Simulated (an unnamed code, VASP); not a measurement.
Two plane-wave programs on Sb

The input POSCAR:

```
Sb
1.0
   -1.5765401831      1.5765401831      2.7119384313
    1.5765401831     -1.5765401831      2.7119384313
    1.5765401831      1.5765401831     -2.7119384313
Sb
1
Direct
    0.0000000000      0.0000000000      0.0000000000
```

File INCAR.step1:

```
  ALGO = Normal
  EDIFF = 1E-5
  ENCUT = 600
  GGA = PE
  ISMEAR = -1
  LASPH = T
  LCHARG = F
  LREAL = F
  LWAVE = T
  NBANDS = 8
  NELM = 60
  PREC = Accurate
  SIGMA = 0.05
```

Contents of INCAR.step2:

```
  AEXX = 0.25
  ALGO = Normal
  EDIFF = 1E-6
  EDIFFG = -0.01
  ENCUT = 600
  GGA = PS
  HFSCREEN = 0.207
  IBRION = 2
  ISIF = 3
  ISMEAR = -1
  ISTART = 1
  LASPH = T
  LCHARG = F
  LHFCALC = T
  LREAL = F
  LWAVE = F
  NELM = 60
  NSW = 60
  PREC = Accurate
  PRECFOCK = Normal
  SIGMA = 0.05
```

File KPOINTS:

```
k-points
0
Gamma
  6 6 6
```

The input input:

```
crystal:
  lattice:
    - [-1.5765401831, 1.5765401831, 2.7119384313]
    - [1.5765401831, -1.5765401831, 2.7119384313]
    - [1.5765401831, 1.5765401831, -2.7119384313]
  atoms:
    - { symbol: Sb, position: [0.0, 0.0, 0.0] }
hamiltonian:
  xc:
    exchange: hjs_pbesol
    correlation: pbesol
    exx: { coeff: 0.25, omega: 0.207 }
  pseudopotentials: { kind: paw }
kpoints:
  mp_grid: { grid: [6, 6, 6] }
scf:
  occupations: { method: fermi_dirac, width: 0.05 }
output:
  forces: true
  stress: true
  eigenvalues: true
  write_density: true
  write_potential: true
  elf: true
  volumetric_format: npy
relax:
  f_tol: 0.01
  max_steps: 40
  cell: { stress_tol: 0.05 }
```

Alike in both runs: task relaxation of cell and atoms; functional PBEsol-based screened hybrid with a share of 0.25 of exact exchange and HFSCREEN = 0.207; k mesh 6 × 6 × 6; occupations fermi-dirac, width 0.05 eV; no spin polarisation.

|  | VASP | unnamed code |
| --- | --- | --- |
| version | VASP 6.6.1 | unnamed code |
| potentials or method | VASP PAW PBE potentials, release 64 (Sb) | unnamed-code PAW |
| plane-wave cutoff (eV) | 600 | 420 |
| valence electrons in the cell | 5 | 15 |

```csv
,VASP,unnamed code,unnamed code less VASP
"gap on the k mesh at the Fermi level, each at its own relaxed structure (eV)",none,none,-
relaxed volume (Å³/atom),25.59,25.94,+0.348
relaxed length of the cell vector where the two differ most in proportion (Å),3.427,3.442,+0.0151
```

VASP's potentials were made for PBE, not for PBEsol-based screened hybrid. A gap of «none» marks a metal or a gap that the smearing closes. VASP's potentials hold 5 valence electrons a cell and the unnamed code's 15, so a difference there can come from the potentials and not from the codes.

The k mesh is coarse, so the values compare programs but aren't converged. Neither program's run includes spin-orbit coupling. Noted on the unnamed code's run: the plane-wave basis is chosen anew once the cell has moved, so the energies of steps on either side of that aren't comparable.

Run times:

- unnamed code: 62 s of wall time on 1 NVIDIA H100 GPU, with 2 threads of an AMD EPYC 7R13 (Zen 3).

Each time is that of a single run on a host shared with other jobs, which can slow it. The unnamed code's time covers its whole relaxation, of 5 steps. The unnamed code was a development build. These times show the scale of the cost.
